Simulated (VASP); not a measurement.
# WSe2 in VASP: further runs, part 2 of 2

VASP 6.6.1.

## (4) Single point, PBE+D3(BJ) (layers slid over each other)

INCAR reads:

```
  PREC = Accurate
  ENCUT = 400
  EDIFF = 1E-6
  ISMEAR = 0
  SIGMA = 0.1
  LREAL = F
  LASPH = T
  NELM = 120
  ALGO = Normal
  ISIF = 2
  LWAVE = F
  LCHARG = T
  LDIPOL = T
  IDIPOL = 3
  DIPOL = 0.5 0.5 0.389
  GGA = PE
  IVDW = 12
  LELF = T
  LVHAR = T
  LVACPOTAV = T
  NBANDS = 35
  GGA_COMPAT = F
  NELMDL = -8
```

KPOINTS reads:

```
Automatic mesh
0
Gamma
  12 12 1
```

POSCAR reads:

```
WSe2
1.0
    3.2437930916      0.0000000000      0.0000000000
   -1.6218965458      2.8092072219      0.0000000000
    0.0000000000      0.0000000000     24.4567227033
W Se
2 4
Direct
    0.0000000000      0.0000000000      0.2551110691
    0.3333333333     -0.3333333333      0.5232729742
    0.3333333333      0.6666666667      0.3262236502
    0.6666666667      0.3333333333      0.1839984880
    0.6666666667      0.3333333333      0.5943855552
    1.0000000000      0.0000000000      0.4521603931
```

Potentials or basis: VASP PAW PBE potentials, release 64 (W_sv, Se).

Run with:

```sh
cat potpaw_PBE.64/W_sv/POTCAR potpaw_PBE.64/Se/POTCAR > POTCAR
mpirun -np 1 vasp_std > vasp.out
```

OUTCAR:

```text
PREC = Accurate
   ENCUT = 400
   EDIFF = 1E-6
   ISMEAR = 0
   LREAL = F
   LASPH = T
   NELM = 120
   ISIF = 2
   GGA = PE
   IVDW = 12
   NELMDL = -8
 IVDW          = 12

 ion  position               nearest neighbor table
   1  0.000  0.000  0.255-   3 2.56   4 2.56   3 2.56   4 2.56   3 2.56   4 2.56
   2  0.333  0.667  0.523-   5 2.56   5 2.56   5 2.56   6 2.56   6 2.56   6 2.56
   3  0.333  0.667  0.326-   1 2.56   1 2.56   1 2.56
   4  0.667  0.333  0.184-   1 2.56   1 2.56   1 2.56
   5  0.667  0.333  0.594-   2 2.56   2 2.56   2 2.56
   6  0.000  0.000  0.452-   2 2.56   2 2.56   2 2.56

  LATTYP: Found a hexagonal cell.
 ALAT       =     3.2437930916
 C/A-ratio  =     7.5395446049

  Lattice vectors:

 A1 = (   3.2437930916,   0.0000000000,   0.0000000000)
 A2 = (  -1.6218965458,   2.8092072219,   0.0000000000)
 A3 = (   0.0000000000,   0.0000000000,  24.4567227033)

Analysis of symmetry for initial positions (statically):
=====================================================================
 Subroutine PRICEL returns:
 Original cell was already a primitive cell.

 Routine SETGRP: Setting up the symmetry group for a
 hexagonal supercell.

 Subroutine GETGRP returns: Found 12 space group operations
 (whereof  6 operations were pure point group operations)
 out of a pool of 24 trial point group operations.

The static configuration has the point symmetry C_3v.
 The point group associated with its full space group is D_3d.

Analysis of symmetry for dynamics (positions and initial velocities):
=====================================================================
 Subroutine PRICEL returns:
 Original cell was already a primitive cell.

 Routine SETGRP: Setting up the symmetry group for a
 hexagonal supercell.

 Subroutine GETGRP returns: Found 12 space group operations
 (whereof  6 operations were pure point group operations)
 out of a pool of 24 trial point group operations.

The dynamic configuration has the point symmetry C_3v.
 The point group associated with its full space group is D_3d.

 Subroutine INISYM returns: Found 12 space group operations
 (whereof  6 operations are pure point group operations),
 and found     1 'primitive' translations

----------------------------------------------------------------------------------------

                                     Primitive cell

  volume of cell :     222.8616

  direct lattice vectors                    reciprocal lattice vectors
     3.243793092  0.000000000  0.000000000     0.308281068  0.177986158  0.000000000
    -1.621896546  2.809207222  0.000000000     0.000000000  0.355972316  0.000000000
     0.000000000  0.000000000 24.456722703     0.000000000  0.000000000  0.040888553

  length of vectors
     3.243793092  3.243793092 24.456722703     0.355972316  0.355972316  0.040888553

  position of ions in fractional coordinates (direct lattice)
     0.000000000  0.000000000  0.255111069
     0.333333333  0.666666667  0.523272974
     0.333333333  0.666666667  0.326223650
     0.666666667  0.333333333  0.183998488
     0.666666667  0.333333333  0.594385555
     0.000000000  0.000000000  0.452160393

  ion indices of the primitive-cell ions
   primitive index   ion index
                 1           1
                 2           2
                 3           3
                 4           4
                 5           5
[... 49 lines left out ...]
   k-points           NKPTS =     19   k-points in BZ     NKDIM =     19   number of bands    NBANDS=     35
   number of dos      NEDOS =    301   number of ions     NIONS =      6
   total plane-waves  NPLWV =  92160
   dimension x,y,z NGX =    24 NGY =   24 NGZ =  160
   dimension x,y,z NGXF=    48 NGYF=   48 NGZF=  320
   ions per type =               2   4
   NGX,Y,Z   is equivalent  to a cutoff of  12.30, 12.30, 10.88 a.u.
   NGXF,Y,Z  is equivalent  to a cutoff of  24.60, 24.60, 21.75 a.u.
 SYSTEM =  unknown system
   PREC   = accura    normal or accurate (medium, high low for compatibility)
   ISTART =      0    job   : 0-new  1-cont  2-samecut
   ICHARG =      2    charge: 1-file 2-atom 10-const
   ISPIN  =      1    spin polarized calculation?
   LNONCOLLINEAR =      F non collinear calculations
   LSORBIT =      F    spin-orbit coupling
   LASPH  =      T    aspherical Exc in radial PAW
   ENCUT  =  400.0 eV  29.40 Ry    5.42 a.u.   5.29  5.29 39.88*2*pi/ulx,y,z
   NELM   =    120;   NELMIN=  2; NELMDL= -8     # of ELM steps
   EDIFF  = 0.1E-05   stopping-criterion for ELM
   LREAL  =      F    real-space projection
   EDIFFG = 0.1E-04   stopping-criterion for IOM
   NSW    =      0    number of steps for IOM
   IBRION =     -1    ionic relax: 0-MD 1-quasi-New 2-CG
   NFREE  =      0    steps in history (QN), initial steepest desc. (CG)
   ISIF   =      2    stress and relaxation
   ISYM   =      2    0-nonsym 1-usesym 2-fastsym
   POTIM  = 0.5000    time-step for ionic-motion
   TEBEG  =    0.0;   TEEND  =   0.0 temperature during run
   PSTRESS=    0.0 pullay stress
   NELECT =      52.0000    total number of electrons
   NUPDOWN=      -1.0000    fix difference up-down
   EMIN   =  10.00;   EMAX   =-10.00  energy-range for DOS
   EFERMI =   0.00;   METHOD = LEGACY
   ISMEAR =     0;   SIGMA  =   0.10  broadening in eV -4-tet -1-fermi 0-gaus
   EFERMI_NEDOS =   21; number of points for ismear=-14 and -15
   IALGO  =     38    algorithm
   IMIX   =      4    mixing-type and parameters
     AMIX     =   0.40;   BMIX     =  1.00
     AMIX_MAG =   1.60;   BMIX_MAG =  1.00
  volume/ion in A,a.u.               =      37.14       250.66
  Fermi-wavevector in a.u.,A,eV,Ry     =   1.007854  1.904568 13.820381  1.015769
  Thomas-Fermi vector in A             =   2.140685
   LORBIT       =      0    0 simple, 1 ext, 2 COOP (PROOUT), +10 PAW based schemes
   GGA     = PE    functional components
   LHFCALC =     F    Hartree Fock is set to
   AEXX    =    0.0000 exact exchange contribution
   IVDW    =    12    specifies the selected vdW correction
   LEPSILON=     F    determine dielectric tensor
   LRPA    =     F    only Hartree local field effects (RPA)
 non-spin polarized calculation
 Gauss-broadening in eV      SIGMA  =   0.10
  energy-cutoff  :      400.00
  volume of cell :      222.86
 maximum number of plane-waves:      4073
 NGX is ok and might be reduce to    24
   NGX = 11   NGY = 11   NGZ = 79

 dipolmoment           0.000000      0.000000      0.000147 electrons x Angstroem

 number of electron      52.0000002 magnetization

 dipolmoment           0.000000      0.000000     -0.000001 electrons x Angstroem

 Free energy of the ion-electron system (eV)
  ---------------------------------------------------
  ext. energy  EPLUGINS =         0.00000000
  ---------------------------------------------------
  free energy    TOTEN  =       -41.66451019 eV

  energy without entropy =      -41.65486253  energy(sigma->0) =      -41.65968636

 E-fermi :   1.6903     XC(G=0):  -6.2945

 val. band max:        1.5991983082   @ k =   0.3333   0.2500   0.0000
 cond. band min:       1.7069895027   @ k =   0.2500   0.2500   0.0000
 fundamental gap:      0.1077911946
 Fermi energy:         1.6902524059

 k-point     1 :       0.0000    0.0000    0.0000
  band No.  band energies     occupation
      1     -73.0850      2.00000
      2     -73.0850      2.00000
      3     -37.2786      2.00000
      4     -37.2786      2.00000
      5     -37.2096      2.00000
      6     -37.2096      2.00000
[... 711 lines left out ...]
     34       5.3232      0.00000
     35       6.6557      0.00000

------------------------ aborting loop because EDIFF is reached ----------------------------------------

 Edisp (eV)   -2.43993

 E8    (eV) :    -1.1221

  FORCE on cell =-STRESS in cart. coord.  units (eV):
  Direction    XX          YY          ZZ          XY          YZ          ZX
  --------------------------------------------------------------------------------------
  -------------------------------------------------------------------------------------
  Total       0.03727     0.03727    -0.52654     0.00000    -0.00000     0.00000
  in kB       0.26793     0.26793    -3.78533     0.00000    -0.00000     0.00000
  external pressure =       -1.08 kB  Pullay stress =        0.00 kB

 VOLUME and BASIS-vectors are now :
 -----------------------------------------------------------------------------
  energy-cutoff  :      400.00
  volume of cell :      222.86
      direct lattice vectors                 reciprocal lattice vectors
     3.243793092  0.000000000  0.000000000     0.308281068  0.177986158  0.000000000
    -1.621896546  2.809207222  0.000000000     0.000000000  0.355972316  0.000000000
     0.000000000  0.000000000 24.456722703     0.000000000  0.000000000  0.040888553

 POSITION                                       TOTAL-FORCE (eV/Angst)
 -----------------------------------------------------------------------------------
      0.00000      0.00000      6.23918        -0.000000     -0.000000     -0.004897
     -0.00000      1.87280     12.79754         0.000000      0.000000      0.004897
     -0.00000      1.87280      7.97836         0.000000      0.000000      0.098494
      1.62190      0.93640      4.50000         0.000000      0.000000      0.017807
      1.62190      0.93640     14.53672         0.000000     -0.000000     -0.017807
      0.00000      0.00000     11.05836        -0.000000     -0.000000     -0.098494
 -----------------------------------------------------------------------------------
    total drift:                                0.000000     -0.000000     -0.000004

  FREE ENERGIE OF THE ION-ELECTRON SYSTEM (eV)
  ---------------------------------------------------
  free  energy   TOTEN  =       -44.1044405823 eV

  energy  without entropy=      -44.0947929184  energy(sigma->0) =      -44.09961675

 vacuum level on the upper side and lower side of the slab         6.042         6.042
```

It took 2.1 min on 1 thread of Intel Xeon 8481C, shared host; peak memory 0.34 GiB.

Results:

```
Free energy                : -44.1044 eV
Largest force              : 0.098 eV/Å
Band gap on the k mesh     : zero (bands 26 and 27 overlap by 0.49 eV)
Dispersion energy per atom : -0.407 eV
```

Forces on the atoms (eV/Å):
```
W    0.000  0.000 -0.005
W    0.000  0.000  0.005
Se   0.000  0.000  0.098
Se   0.000  0.000  0.018
Se   0.000  0.000 -0.018
Se   0.000  0.000 -0.098
```

Caveat: the cell differs from its parent crystal (layers slid over each other); spin-orbit coupling is left out, which moves the levels of the heavy elements.

## (5) Overview

| cell | gap on the mesh (eV) | largest force (eV/Å) |
| --- | --- | --- |
| as given, atomic positions A | none | 1.11 |
| as given, atomic positions B | none | 0.12 |
| as given, atomic positions C | none | 0.10 |

Alike in all rows: task single point; level PBE+D3(BJ); potentials or basis VASP PAW PBE potentials, release 64 (W_sv, Se); no spin polarisation; k mesh 12 × 12 × 1; cutoff (eV) 400; smearing gaussian 0.1 eV.

Caveats: spin-orbit coupling is left out, which moves the levels of the heavy elements.

Total energies depend on the potentials used, so only differences within one code and one set of settings carry meaning.

The gap in the log of VASP goes by the Fermi energy; the results here count the filled bands.